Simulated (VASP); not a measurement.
BaCaS2:

```
Ca S Ba
1.0
     4.33376    0.00000    0.00000
     0.00000    4.33376    0.00000
     0.00000    0.00000    6.11864
Ca S Ba
1 2 1
Cartesian
  0.0000 0.0000 0.0000
  0.0000 0.0000 3.0593
  2.1669 2.1669 0.0000
  2.1669 2.1669 3.0593
```

Base run:

```yaml
Program: VASP 6.6.1
Functional: r2SCAN
Potentials_or_basis: VASP PAW PBE potentials, release 64 (Ca_sv, S, Ba_sv)
Cutoff: 520 eV
k_mesh: 6 × 6 × 4
Occupations: gaussian, width 0.01 eV
Spin: no spin polarisation
```

Its results: band gap on the k mesh 2.53 eV; pressure 0.5 GPa.

**Question.** The run is repeated on the same cell with these changes: functional from r2SCAN to PBE; further incar settings from ALGO = Normal; EDIFF = 1e-07; NBANDS = 24 to ALGO = Normal; EDIFF = 1e-06; NBANDS = 24. What comes out?

**Answer.** Band gap on the k mesh 2.14 eV; pressure 0.7 GPa.

Caveats: spin-orbit coupling is left out, which moves the levels of the heavy elements; the PAW data sets were made with another functional, which shifts forces and pressure a little (at least some runs).

A k mesh can miss the band edges.

Wall time of the runs with 4 atoms in the input: PBE single point, 1.7 min; r2SCAN single point, 7.2 min. They ran on one MPI rank of Intel Xeon 8259CL. Launch command: `mpirun -np 1 vasp_std > vasp.out`. The times give a sense of scale, and aren't a controlled comparison. The hosts were shared, so the times are rough.
